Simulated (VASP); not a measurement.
# TiAl3: single point with PBE

The system is TiAl3.

```xyz
4
Lattice="-1.8442 1.8442 4.1238 1.8442 -1.8442 4.1238 1.8442 1.8442 -4.1238" Properties=species:S:1:pos:R:3 pbc="T T T"
Ti    0.0000    0.0000    0.0000
Al    0.0000    0.0000    4.1238
Al    0.0000    1.8442    2.0619
Al    1.8442    0.0000    2.0619
```

| Quantity | Value |
| --- | --- |
| Program | VASP 6.6.1 |
| Task | single point |
| Functional | PBE |
| Potentials or basis | VASP PAW PBE potentials, release 64 (Ti_sv, Al) |
| Cutoff | 520 eV |
| k mesh | 16 × 16 × 16 |
| Occupations | gaussian, width 0.1 eV |
| Spin | no spin polarisation |

- Pressure: 17.4 GPa
- Band gap on the k mesh: zero (an odd number of electrons rules out a gap without spin polarisation)

Stress tensor (GPa, compression positive):
```
17.43  0.00  0.00
 0.00 17.43  0.00
 0.00  0.00 17.35
```

Levels at points of the mesh, in eV from the Fermi level:
```csv
k point,band 9,band 10,band 11,band 12,band 13,band 14
"(0.00, 0.00, 0.00)",-1.35,-1.35,0.92,1.98,1.98,2.26
"(0.50, 0.00, 0.00)",-1.16,-0.32,0.56,2.11,2.26,3.08
"(0.50, 0.50, 0.00)",-2.80,-2.27,-1.12,2.07,2.26,2.92
"(0.50, 0.50, 0.50)",-0.89,-0.30,0.75,0.75,1.08,3.28
```

Wall time 7.9 min on 1 thread of Intel(R) Xeon(R) 6975P-C (Granite Rapids), on a shared host, peak memory 0.46 GiB.

Caveat: the cell stands under pressure.
